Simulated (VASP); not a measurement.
# Nb (Im-3m) in VASP: single point with LDA

Aim: the single point of Nb with LDA.

Everything below comes from runs of VASP 6.6.1. Logs are shortened: lines on timing, memory, paths and dates and some standing lists are left out, and cuts for length are marked.

## 1. The cell of the first run

Symmetry: Im-3m, No. 229, cubic system. The conventional cell has a = 3.247 Å, b = 3.247 Å, c = 3.247 Å, α = 90.00°, β = 90.00°, γ = 90.00°. Nb (site symmetry m-3m) has 14 Nb at 2.81 to 3.25 Å within 3.7 Å.

## 2. Single point, LDA

POSCAR reads:

```
Nb
1.0
   -1.6237238895      1.6237238895      1.6237238895
    1.6237238895     -1.6237238895      1.6237238895
    1.6237238895      1.6237238895     -1.6237238895
Nb
1
Direct
    0.0000000000      0.0000000000      0.0000000000
```

INCAR.step1 reads:

```
SYSTEM = Nb
PREC = Accurate
ENCUT = 400
EDIFF = 1E-6
ISMEAR = 0
SIGMA = 0.05
LREAL = .FALSE.
LASPH = .TRUE.
NELM = 120
ALGO = Normal
ISIF = 2
LWAVE = .FALSE.
LCHARG = .TRUE.
LMAXMIX = 4
NBANDS = 12
GGA_COMPAT = .FALSE.
NEDOS = 2001
LORBIT = 11
```

KPOINTS.step1 reads:

```
regular mesh
0
G
  18 18 18
  0 0 0
```

INCAR.step2 reads:

```
SYSTEM = Nb
PREC = Accurate
ENCUT = 400
EDIFF = 1E-6
ISMEAR = -5
SIGMA = 0.05
LREAL = .FALSE.
LASPH = .TRUE.
NELM = 120
ALGO = Normal
ISIF = 2
LWAVE = .FALSE.
LCHARG = .FALSE.
LMAXMIX = 4
LORBIT = 11
NBANDS = 12
NEDOS = 2001
ICHARG = 11
GGA_COMPAT = .FALSE.
```

KPOINTS.step2 reads:

```
regular mesh
0
G
  27 27 27
  0 0 0
```

Potentials or basis: VASP PAW LDA potentials, release 64 (Nb_sv).

Started as:

```console
$ cat potpaw_LDA.64/Nb_sv/POTCAR > POTCAR
$ cp INCAR.step1 INCAR
$ cp KPOINTS.step1 KPOINTS
$ mpirun -np 1 vasp_std > vasp.out
$ cp INCAR.step2 INCAR
$ cp KPOINTS.step2 KPOINTS
$ mpirun -np 1 vasp_std > vasp.out
```

OUTCAR:

```text
SYSTEM = Nb
   PREC = Accurate
   ENCUT = 400
   EDIFF = 1E-6
   ISMEAR = -5
   LREAL = .FALSE.
   LASPH = .TRUE.
   NELM = 120
   ISIF = 2
   LORBIT = 11
   ICHARG = 11

 ion  position               nearest neighbor table
   1  0.000  0.000  0.000-

  LATTYP: Found a body centered cubic cell.
 ALAT       =     3.2474477790

  Lattice vectors:

 A1 = (  -1.6237238895,   1.6237238895,   1.6237238895)
 A2 = (   1.6237238895,  -1.6237238895,   1.6237238895)
 A3 = (   1.6237238895,   1.6237238895,  -1.6237238895)

Analysis of symmetry for initial positions (statically):
=====================================================================
 Subroutine PRICEL returns:
 Original cell was already a primitive cell.

 Routine SETGRP: Setting up the symmetry group for a
 body centered cubic supercell.

 Subroutine GETGRP returns: Found 48 space group operations
 (whereof 48 operations were pure point group operations)
 out of a pool of 48 trial point group operations.

The static configuration has the point symmetry O_h .

Analysis of symmetry for dynamics (positions and initial velocities):
=====================================================================
 Subroutine PRICEL returns:
 Original cell was already a primitive cell.

 Routine SETGRP: Setting up the symmetry group for a
 body centered cubic supercell.

 Subroutine GETGRP returns: Found 48 space group operations
 (whereof 48 operations were pure point group operations)
 out of a pool of 48 trial point group operations.

The dynamic configuration has the point symmetry O_h .

 Subroutine INISYM returns: Found 48 space group operations
 (whereof 48 operations are pure point group operations),
 and found     1 'primitive' translations

----------------------------------------------------------------------------------------

                                     Primitive cell

  volume of cell :      17.1237

  direct lattice vectors                    reciprocal lattice vectors
    -1.623723889  1.623723889  1.623723889     0.000000000  0.307934128  0.307934128
     1.623723889 -1.623723889  1.623723889     0.307934128  0.000000000  0.307934128
     1.623723889  1.623723889 -1.623723889     0.307934128  0.307934128  0.000000000

  length of vectors
     2.812372274  2.812372274  2.812372274     0.435484620  0.435484620  0.435484620

  position of ions in fractional coordinates (direct lattice)
     0.000000000  0.000000000  0.000000000

  ion indices of the primitive-cell ions
   primitive index   ion index
                 1           1

[... 85 lines left out ...]
   NUPDOWN=      -1.0000    fix difference up-down
   EMIN   =  10.00;   EMAX   =-10.00  energy-range for DOS
   EFERMI =   0.00;   METHOD = LEGACY
   ISMEAR =    -5;   SIGMA  =   0.05  broadening in eV -4-tet -1-fermi 0-gaus
   EFERMI_NEDOS =   21; number of points for ismear=-14 and -15
   IALGO  =     38    algorithm
   IMIX   =      4    mixing-type and parameters
     AMIX     =   0.40;   BMIX     =  1.00
     AMIX_MAG =   1.60;   BMIX_MAG =  1.00
  volume/ion in A,a.u.               =      17.12       115.56
  Fermi-wavevector in a.u.,A,eV,Ry     =   1.493449  2.822210 30.346303  2.230390
  Thomas-Fermi vector in A             =   2.605848
   LORBIT       =     11    0 simple, 1 ext, 2 COOP (PROOUT), +10 PAW based schemes
   GGA     = CA    functional components
   LHFCALC =     F    Hartree Fock is set to
   AEXX    =    0.0000 exact exchange contribution
   IVDW    =     0    specifies the selected vdW correction
   LEPSILON=     F    determine dielectric tensor
   LRPA    =     F    only Hartree local field effects (RPA)
 non-spin polarized calculation
 Fermi weights with tetrahedron method with Bloechl corrections
  energy-cutoff  :      400.00
  volume of cell :       17.12
 maximum number of plane-waves:       325

 number of electron      12.9999996 magnetization

 Free energy of the ion-electron system (eV)
  ---------------------------------------------------
  ext. energy  EPLUGINS =         0.00000000
  ---------------------------------------------------
  free energy    TOTEN  =       -11.25315953 eV

  energy without entropy =      -11.25315953  energy(sigma->0) =      -11.25315953

 E-fermi :  11.7068     XC(G=0): -12.9774

 val. band max:       11.7222075458   @ k =  -0.1852   0.2593   0.1111
 cond. band min:      11.6942202804   @ k =  -0.3333   0.4815   0.1852
 fundamental gap:     -0.0279872654
 Fermi energy:        11.7068489295

 k-point     1 :       0.0000    0.0000    0.0000
  band No.  band energies     occupation
      1     -42.2889      2.00000
      2     -17.6231      2.00000
      3     -17.6231      2.00000
      4     -17.6231      2.00000
      5       5.7282      2.00000
      6      12.0397      0.00000
      7      12.0397      0.00000
      8      12.0397      0.00000
      9      15.1154      0.00000
     10      15.1154      0.00000
     11      26.0906      0.00000
     12      26.0906      0.00000
[... 331 lines left out ...]
 k-point    24 :       0.3704    0.0370   -0.0000
  band No.  band energies     occupation
      1     -42.0163      2.00000
      2     -19.0531      2.00000
      3     -18.0745      2.00000
      4     -17.6478      2.00000
      5       7.9822      2.00000
      6      10.0941      2.00000
      7      13.0089      0.00000
      8      15.1204      0.00000
      9      15.7534      0.00000
     10      17.3826      0.00000
     11      24.3604      0.00000
     12      25.6986      0.00000

 [... further k-points ...]

------------------------ aborting loop because EDIFF is reached ----------------------------------------

  FORCE on cell =-STRESS in cart. coord.  units (eV):
  Direction    XX          YY          ZZ          XY          YZ          ZX
  --------------------------------------------------------------------------------------
  -------------------------------------------------------------------------------------
  Total       -0.0762409     -0.0762409     -0.0762409      0.0000000     -0.0000000     -0.0000000
  in kB       -7.1334890     -7.1334890     -7.1334890      0.0000000     -0.0000000     -0.0000000
  external PRESSURE =      -7.1334890 kB  Pullay stress =       0.0000000 kB

 VOLUME and BASIS-vectors are now :
 -----------------------------------------------------------------------------
  energy-cutoff  :      400.00
  volume of cell :       17.12
      direct lattice vectors                 reciprocal lattice vectors
    -1.623723889  1.623723889  1.623723889     0.000000000  0.307934128  0.307934128
     1.623723889 -1.623723889  1.623723889     0.307934128  0.000000000  0.307934128
     1.623723889  1.623723889 -1.623723889     0.307934128  0.307934128  0.000000000

 POSITION                                       TOTAL-FORCE (eV/Angst)
 -----------------------------------------------------------------------------------
      0.00000      0.00000      0.00000        -0.000000      0.000000     -0.000000
 -----------------------------------------------------------------------------------
    total drift:                                0.000000     -0.000000     -0.000000

  FREE ENERGIE OF THE ION-ELECTRON SYSTEM (eV)
  ---------------------------------------------------
  free  energy   TOTEN  =       -11.2531595279 eV

  energy  without entropy=      -11.2531595279  energy(sigma->0) =      -11.25315953

 total charge

# of ion       s       p       d       tot
------------------------------------------
    1        2.231   6.001   2.608  10.840
```

OUTCAR.step1:

```text
SYSTEM = Nb
   PREC = Accurate
   ENCUT = 400
   EDIFF = 1E-6
   ISMEAR = 0
   LREAL = .FALSE.
   LASPH = .TRUE.
   NELM = 120
   ISIF = 2
[... 576 lines left out ...]
      0.00000      0.00000      0.00000         0.000000     -0.000000     -0.000000
 -----------------------------------------------------------------------------------
    total drift:                               -0.000000      0.000000      0.000000

  FREE ENERGIE OF THE ION-ELECTRON SYSTEM (eV)
  ---------------------------------------------------
  free  energy   TOTEN  =       -11.2526963362 eV

  energy  without entropy=      -11.2511165322  energy(sigma->0) =      -11.25190643

 total charge

# of ion       s       p       d       tot
------------------------------------------
    1        2.231   6.001   2.607  10.839
```

Run time: 85 s. Hardware: 1 thread of Intel Xeon 8481C, shared host; peak memory 0.23 GiB.

Results:

```yaml
Valence_electrons_inside_the_program's_atomic_spheres: Nb 10.84
```
